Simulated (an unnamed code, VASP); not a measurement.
LaScN2 in VASP and in the unnamed code

```
CELL_PARAMETERS angstrom
3.59721 0.00000 0.00000
0.00000 3.59721 0.00000
0.00000 0.00000 5.05026
ATOMIC_POSITIONS crystal
Sc 0.00000 0.00000 0.00000
N 0.00000 0.00000 0.50000
N 0.50000 0.50000 0.00000
La 0.50000 0.50000 0.50000
```

Alike in both runs: task single point; functional r2SCAN; k mesh 6 × 6 × 4; occupations fermi-dirac, width 0.02 eV; no spin polarisation.

```csv
,VASP,unnamed code
version,VASP 6.6.1,unnamed code
potentials or method,"VASP PAW PBE potentials, release 64 (Sc_sv, N, La)","plane waves, PAW"
plane-wave cutoff (eV),520,500
valence electrons in the cell,32,32
```

```csv
,VASP,unnamed code,unnamed code less VASP
pressure (GPa),-7.9,-7.9,+0.03
```

VASP's potentials were made for PBE, not for r2SCAN. With one functional, cell and mesh, what is left measures potentials, basis and numerics.

Spin-orbit coupling is off throughout.

Time and hardware:

|  | VASP | unnamed code |
| --- | --- | --- |
| wall time | not given | 4.6 s |
| run on | 1 core | 2 threads |
| processor | Intel Xeon Platinum 8488C (Sapphire Rapids) | Arm Neoverse V2 |
| launch command | `mpirun -np 1 vasp_std > vasp.out` | `dft run input.yaml --threads 2 --pin off --max-ram 2764MiB --backend cpu --events-out ev --progress --plain --runs-dir out` |

Each time is that of a single run on a host shared with other jobs, which can slow it. A run may also have computed things that aren't shown. The unnamed code was a development build.
